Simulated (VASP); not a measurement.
# Hf3Si4O16 (a cell with a defect) in VASP: a series of runs

Runs on Hf3Si4O16 (a cell with a defect). Level: PBE. Tasks: single point.

Program: VASP 6.6.1. These are calculated values, not measurements. Logs are shortened: lines on timing, memory, paths and dates and some standing lists are left out, and cuts for length are marked.

## 1. The cell of the first run

The cell holds a defect, 23 atoms: a = 6.647 Å, b = 6.647 Å, c = 6.015 Å, α = 90.00°, β = 90.00°, γ = 90.00°.

## 2. Single point, PBE

File INCAR:

```
PREC = Accurate
ENCUT = 520
EDIFF = 1E-6
ISMEAR = -1
SIGMA = 0.01
LREAL = F
LASPH = T
NELM = 120
ALGO = Normal
ISIF = 2
LWAVE = F
LCHARG = F
GGA = PE
NELECT = 146.0
NBANDS = 88
GGA_COMPAT = F
```

File KPOINTS:

```
regular mesh
0
Gamma
  1 1 1
```

File POSCAR:

```
Hf3Si4O16
1.0
    6.6465279200      0.0000000000      0.0000000000
    0.0000000000      6.6465279200      0.0000000000
    0.0000000000      0.0000000000      6.0147349600
Hf Si O
3 4 16
Direct
    0.0005171121      0.0011622610      0.0261324898
    0.5005157640      0.5011412034      0.4923430575
    0.5005290040      0.0011437551      0.7592710286
    0.0005183157      0.5011633202      0.7592555666
    0.5005077899      0.0011365333      0.2592634605
    0.0005306530      0.0011845282      0.4999778078
    0.5005449522      0.5011445134      0.0185338175
    0.0005425389      0.8187440218      0.3260926729
    0.5005953545      0.3043155802      0.8501696307
    0.2114696601      0.5011019347      0.6189188759
    0.6847540633      0.0011205851      0.0855327797
    0.3162721989      0.0011538355      0.0855173176
    0.7895800730      0.5012400520      0.6188927733
    0.0005145544      0.1836725904      0.3261340713
    0.5004644590      0.6979901470      0.8501860903
    0.3180926982      0.5010745520      0.1924222776
    0.8036905982      0.0011288601      0.6683461577
    0.0005945962      0.7120920963      0.8996228489
    0.5005240390      0.1853743812      0.4330039507
    0.0004412830      0.2902222067      0.8996238464
    0.5004915409      0.8168941838      0.4329987967
    0.1973631971      0.0011688810      0.6683624510
    0.6830196239      0.5011971724      0.1923968400
```

Potentials or basis: VASP PAW PBE potentials, release 64 (Hf_pv, Si, O).

On the command line:

```bash
cat potpaw_PBE.64/Hf_pv/POTCAR potpaw_PBE.64/Si/POTCAR potpaw_PBE.64/O/POTCAR > POTCAR
mpirun -np 1 vasp_gam > vasp.out
```

OUTCAR:

```text
PREC = Accurate
   ENCUT = 520
   EDIFF = 1E-6
   ISMEAR = -1
   LREAL = F
   LASPH = T
   NELM = 120
   ISIF = 2
   GGA = PE
   NELECT = 146.0

 ion  position               nearest neighbor table
   1  0.001  0.001  0.026-  20 2.07  18 2.07  12 2.13  11 2.13   8 2.17  14 2.17  22 2.52  17 2.52
                             6 2.85   6 3.16   3 3.69   3 3.69
   2  0.501  0.501  0.492-  10 2.07  13 2.07  21 2.13  19 2.13  16 2.17  23 2.17   9 2.52  15 2.52
                             7 2.85   7 3.16   3 3.69   3 3.69
   3  0.501  0.001  0.759-  15 2.09  17 2.09  22 2.09   9 2.09  11 2.31  12 2.31  19 2.31  21 2.31
                             5 3.01   5 3.01   1 3.69   1 3.69   2 3.69   2 3.69
   4  0.001  0.501  0.759-  18 1.64  10 1.64  13 1.64  20 1.64
   5  0.501  0.001  0.259-  19 1.61  21 1.61  11 1.61  12 1.61   3 3.01   3 3.01
   6  0.001  0.001  0.500-   8 1.60  14 1.60  17 1.65  22 1.65   1 2.85   1 3.16
   7  0.501  0.501  0.019-  16 1.60  23 1.60   9 1.65  15 1.65   2 2.85   2 3.16
   8  0.001  0.819  0.326-   6 1.60   1 2.17
   9  0.501  0.304  0.850-   7 1.65   3 2.09   2 2.52
  10  0.211  0.501  0.619-   4 1.64   2 2.07
  11  0.685  0.001  0.086-   5 1.61   1 2.13   3 2.31
  12  0.316  0.001  0.086-   5 1.61   1 2.13   3 2.31
  13  0.790  0.501  0.619-   4 1.64   2 2.07
  14  0.001  0.184  0.326-   6 1.60   1 2.17
  15  0.500  0.698  0.850-   7 1.65   3 2.09   2 2.52
  16  0.318  0.501  0.192-   7 1.60   2 2.17
  17  0.804  0.001  0.668-   6 1.65   3 2.09   1 2.52
  18  0.001  0.712  0.900-   4 1.64   1 2.07
  19  0.501  0.185  0.433-   5 1.61   2 2.13   3 2.31
  20  0.000  0.290  0.900-   4 1.64   1 2.07
  21  0.500  0.817  0.433-   5 1.61   2 2.13   3 2.31
  22  0.197  0.001  0.668-   6 1.65   3 2.09   1 2.52
  23  0.683  0.501  0.192-   7 1.60   2 2.17

  LATTYP: Found a simple tetragonal cell.
 ALAT       =     6.6465279200
 C/A-ratio  =     0.9049439094

  Lattice vectors:

 A1 = (   6.6465279200,   0.0000000000,   0.0000000000)
 A2 = (   0.0000000000,   6.6465279200,   0.0000000000)
 A3 = (   0.0000000000,   0.0000000000,   6.0147349600)

Analysis of symmetry for initial positions (statically):
=====================================================================
 Subroutine PRICEL returns:
 Original cell was already a primitive cell.

 Routine SETGRP: Setting up the symmetry group for a
 simple tetragonal supercell.

 Subroutine GETGRP returns: Found  1 space group operations
 (whereof  1 operations were pure point group operations)
 out of a pool of 16 trial point group operations.

The static configuration has the point symmetry C_1 .

Analysis of symmetry for dynamics (positions and initial velocities):
=====================================================================
 Subroutine PRICEL returns:
 Original cell was already a primitive cell.

 Routine SETGRP: Setting up the symmetry group for a
 simple tetragonal supercell.

 Subroutine GETGRP returns: Found  1 space group operations
 (whereof  1 operations were pure point group operations)
 out of a pool of 16 trial point group operations.

The dynamic configuration has the point symmetry C_1 .

 Subroutine INISYM returns: Found  1 space group operations
 (whereof  1 operations are pure point group operations),
 and found     1 'primitive' translations

----------------------------------------------------------------------------------------

                                     Primitive cell

  volume of cell :     265.7089

  direct lattice vectors                    reciprocal lattice vectors
     6.646527920  0.000000000  0.000000000     0.150454495  0.000000000  0.000000000
     0.000000000  6.646527920  0.000000000     0.000000000  0.150454495  0.000000000
     0.000000000  0.000000000  6.014734960     0.000000000  0.000000000  0.166258365

  length of vectors
     6.646527920  6.646527920  6.014734960     0.150454495  0.150454495  0.166258365

  position of ions in fractional coordinates (direct lattice)
     0.000517112  0.001162261  0.026132490
     0.500515764  0.501141203  0.492343058
     0.500529004  0.001143755  0.759271029
     0.000518316  0.501163320  0.759255567
     0.500507790  0.001136533  0.259263461
     0.000530653  0.001184528  0.499977808
[... 15 lines left out ...]
     0.197363197  0.001168881  0.668362451
     0.683019624  0.501197172  0.192396840

  ion indices of the primitive-cell ions
   primitive index   ion index
                 1           1
                 2           2
                 3           3
                 4           4
                 5           5
                 6           6
[... 15 lines left out ...]
                22          22
                23          23

----------------------------------------------------------------------------------------

 KPOINTS: regular mesh

Automatic generation of k-mesh.
 Grid dimensions read from file:
 generate k-points for:    1    1    1

 Generating k-lattice:

  Cartesian coordinates                     Fractional coordinates (reciprocal lattice)
     0.150454495  0.000000000  0.000000000     1.000000000  0.000000000  0.000000000
     0.000000000  0.150454495  0.000000000     0.000000000  1.000000000  0.000000000
     0.000000000  0.000000000  0.166258365     0.000000000  0.000000000  1.000000000

  Length of vectors
     0.150454495  0.150454495  0.166258365

  Shift w.r.t. Gamma in fractional coordinates (k-lattice)
     0.000000000  0.000000000  0.000000000

 Subroutine IBZKPT returns following result:
 ===========================================

 Found      1 irreducible k-points:

 Following reciprocal coordinates:
            Coordinates               Weight
  0.000000  0.000000  0.000000      1.000000
   k-points           NKPTS =      1   k-points in BZ     NKDIM =      1   number of bands    NBANDS=     88
   number of dos      NEDOS =    301   number of ions     NIONS =     23
   total plane-waves  NPLWV = 120000
   dimension x,y,z NGX =    50 NGY =   50 NGZ =   48
   dimension x,y,z NGXF=   100 NGYF=  100 NGZF=   96
   ions per type =               3   4  16
   NGX,Y,Z   is equivalent  to a cutoff of  12.51, 12.51, 13.27 a.u.
   NGXF,Y,Z  is equivalent  to a cutoff of  25.01, 25.01, 26.53 a.u.
 SYSTEM =  unknown system
   PREC   = accura    normal or accurate (medium, high low for compatibility)
   ISTART =      0    job   : 0-new  1-cont  2-samecut
   ICHARG =      2    charge: 1-file 2-atom 10-const
   ISPIN  =      1    spin polarized calculation?
   LNONCOLLINEAR =      F non collinear calculations
   LSORBIT =      F    spin-orbit coupling
   LASPH  =      T    aspherical Exc in radial PAW
   ENCUT  =  520.0 eV  38.22 Ry    6.18 a.u.  12.36 12.36 11.18*2*pi/ulx,y,z
   NELM   =    120;   NELMIN=  2; NELMDL= -5     # of ELM steps
   EDIFF  = 0.1E-05   stopping-criterion for ELM
   LREAL  =      F    real-space projection
   EDIFFG = 0.1E-04   stopping-criterion for IOM
   NSW    =      0    number of steps for IOM
   IBRION =     -1    ionic relax: 0-MD 1-quasi-New 2-CG
   NFREE  =      0    steps in history (QN), initial steepest desc. (CG)
   ISIF   =      2    stress and relaxation
   ISYM   =      2    0-nonsym 1-usesym 2-fastsym
   POTIM  = 0.5000    time-step for ionic-motion
   TEBEG  =    0.0;   TEEND  =   0.0 temperature during run
   PSTRESS=    0.0 pullay stress
   NELECT =     146.0000    total number of electrons
   NUPDOWN=      -1.0000    fix difference up-down
   EMIN   =  10.00;   EMAX   =-10.00  energy-range for DOS
   EFERMI =   0.00;   METHOD = LEGACY
   ISMEAR =    -1;   SIGMA  =   0.01  broadening in eV -4-tet -1-fermi 0-gaus
   EFERMI_NEDOS =   21; number of points for ismear=-14 and -15
   IALGO  =     38    algorithm
   IMIX   =      4    mixing-type and parameters
     AMIX     =   0.40;   BMIX     =  1.00
     AMIX_MAG =   1.60;   BMIX_MAG =  1.00
  volume/ion in A,a.u.               =      11.55        77.96
  Fermi-wavevector in a.u.,A,eV,Ry     =   1.340881  2.533899 24.462774  1.797963
  Thomas-Fermi vector in A             =   2.469159
   LORBIT       =      0    0 simple, 1 ext, 2 COOP (PROOUT), +10 PAW based schemes
   GGA     = PE    functional components
   LHFCALC =     F    Hartree Fock is set to
   AEXX    =    0.0000 exact exchange contribution
   IVDW    =     0    specifies the selected vdW correction
   LEPSILON=     F    determine dielectric tensor
   LRPA    =     F    only Hartree local field effects (RPA)
 non-spin polarized calculation
  energy-cutoff  :      520.00
  volume of cell :      265.71
 maximum number of plane-waves:      3592
 NGX is ok and might be reduce to    50
   NGX = 25   NGY = 25   NGZ = 23

 number of electron     145.9999970 magnetization

 Free energy of the ion-electron system (eV)
  ---------------------------------------------------
  ext. energy  EPLUGINS =         0.00000000
  ---------------------------------------------------
  free energy    TOTEN  =      -177.54675274 eV

  energy without entropy =     -177.54675274  energy(sigma->0) =     -177.54675274

 E-fermi :   3.0940     XC(G=0): -10.6487

 val. band max:        2.8247031255   @ k =   0.0000   0.0000   0.0000
 cond. band min:       7.4338258435   @ k =   0.0000   0.0000   0.0000
 fundamental gap:      4.6091227180
 Fermi energy:         3.0939869351

 k-point     1 :       0.0000    0.0000    0.0000
  band No.  band energies     occupation
      1     -28.1077      2.00000
      2     -28.0652      2.00000
      3     -28.0651      2.00000
      4     -27.5072      2.00000
      5     -27.5070      2.00000
      6     -27.3171      2.00000
[... 77 lines left out ...]
     84       8.8797      0.00000
     85       9.6000      0.00000
 [bands above 85 left out]

------------------------ aborting loop because EDIFF is reached ----------------------------------------

  FORCE on cell =-STRESS in cart. coord.  units (eV):
  Direction    XX          YY          ZZ          XY          YZ          ZX
  --------------------------------------------------------------------------------------
  -------------------------------------------------------------------------------------
  Total       34.5937133     34.6020540     40.3966946     -0.0008017      0.0032065     -0.0008389
  in kB      208.5938993    208.6441920    243.5848379     -0.0048341      0.0193345     -0.0050582
  external PRESSURE =     220.2743097 kB  Pullay stress =       0.0000000 kB

 VOLUME and BASIS-vectors are now :
 -----------------------------------------------------------------------------
  energy-cutoff  :      520.00
  volume of cell :      265.71
      direct lattice vectors                 reciprocal lattice vectors
     6.646527920  0.000000000  0.000000000     0.150454495  0.000000000  0.000000000
     0.000000000  6.646527920  0.000000000     0.000000000  0.150454495  0.000000000
     0.000000000  0.000000000  6.014734960     0.000000000  0.000000000  0.166258365

 POSITION                                       TOTAL-FORCE (eV/Angst)
 -----------------------------------------------------------------------------------
      0.00344      0.00773      0.15718        -0.000039      0.000431      0.082273
      3.32669      3.33085      2.96131         0.001148      0.000002     -0.078797
      3.32678      0.00760      4.56681        -0.000332     -0.000145     -0.000529
      0.00344      3.33100      4.56672        -0.000325     -0.001035      0.000120
      3.32664      0.00755      1.55940         0.000024     -0.000205      0.000140
      0.00353      0.00787      3.00723         0.000128      0.002597      0.088173
[... 15 lines left out ...]
      1.31178      0.00777      4.02002         0.130176      0.001144      0.079550
      4.53971      3.33122      1.15722         0.007743      0.000063      0.149397
 -----------------------------------------------------------------------------------
    total drift:                                0.000420      0.002359      0.000509

  FREE ENERGIE OF THE ION-ELECTRON SYSTEM (eV)
  ---------------------------------------------------
  free  energy   TOTEN  =      -177.5467527355 eV

  energy  without entropy=     -177.5467527355  energy(sigma->0) =     -177.54675274
```

Run time: 44 s. Hardware: 1 thread of Intel Xeon 8259CL, shared host; peak memory 0.29 GiB.

Results:

* Free energy: -177.5468 eV
* Largest force: 0.198 eV/Å

Forces on the atoms (eV/Å):
```
Hf   0.000  0.000  0.082
Hf   0.001  0.000 -0.079
Hf   0.000  0.000 -0.001
Si   0.000 -0.001  0.000
Si   0.000  0.000  0.000
Si   0.000  0.003  0.088
Si   0.002  0.000 -0.087
O    0.001 -0.013 -0.150
O   -0.001 -0.133 -0.081
O    0.185  0.000 -0.067
O    0.135  0.000 -0.119
O   -0.134  0.002 -0.119
O   -0.184 -0.001 -0.066
O    0.000  0.007 -0.150
O    0.001  0.131 -0.080
O   -0.011  0.000  0.149
O   -0.132  0.000  0.080
O   -0.002  0.186  0.067
O    0.001  0.134  0.119
O    0.002 -0.184  0.065
O    0.000 -0.134  0.119
O    0.130  0.001  0.080
O    0.008  0.000  0.149
```

Levels at points of the mesh, in eV from the Fermi level:
| k point | band 70 | band 71 | band 72 | band 73 | band 74 | band 75 | band 76 | band 77 |
| --- | --- | --- | --- | --- | --- | --- | --- | --- |
| (0.00, 0.00, 0.00) | -0.53 | -0.33 | -0.27 | -0.27 | 4.34 | 4.72 | 4.75 | 4.75 |

Caveat: the k points lie up to 1.04 Å⁻¹ apart, too coarse for converged energies, forces and pressures; the cell carries a net charge on a neutralising background, which shifts energy and pressure; the cell is charged against a uniform background, so pressure and absolute levels hang on convention; spin-orbit coupling is left out, which moves the levels of the heavy elements.

[end of part 1 of 3]
